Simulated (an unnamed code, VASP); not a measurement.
**Two plane-wave programs on GaSb**

```
Ga Sb
1.0
     0.00000    3.06588    3.03522
     3.06588    0.00000    3.03522
     3.06588    3.06588    0.00000
Ga Sb
1 1
Cartesian
  0.0000 0.0000 0.0000
  1.5329 1.5329 1.5176
```

Change from the starting cell: uniaxial_z strain -1.0%.

Alike in both runs: task single point; functional r2SCAN; k mesh 8 × 8 × 8; occupations fermi-dirac, width 0.02 eV; no spin polarisation.

|  | VASP | unnamed code |
| --- | --- | --- |
| version | VASP 6.6.1 | unnamed code |
| potentials or method | VASP PAW PBE potentials, release 64 (Ga_d, Sb_d_GW) | plane waves, PAW |
| plane-wave cutoff (eV) | 550 | 500 |
| valence electrons in the cell | 28 | 28 |

The unnamed code gave:

```
pressure (GPa)                                                : 0.5
traceless stress, the component that is largest in VASP (GPa) : 0.33
```

Which values does VASP return?

Pressure (GPa): 0.6; traceless stress, the component that is largest in VASP (GPa): 0.34.

VASP's potentials were made for PBE, not for r2SCAN.

Spin-orbit coupling is off throughout.

Run times:

- unnamed code: 5 s of wall time on 2 threads of an AMD EPYC 7R13 (Zen 3), started by `dft run input.yaml --threads 2 --pin off --max-ram 20275MiB --backend cpu --events-out ev --progress --plain --runs-dir out`.

Each run was timed once on a host shared with other jobs, which can slow it. A time includes anything else that the run computed. The unnamed code was a development build. These times show the scale of the cost.
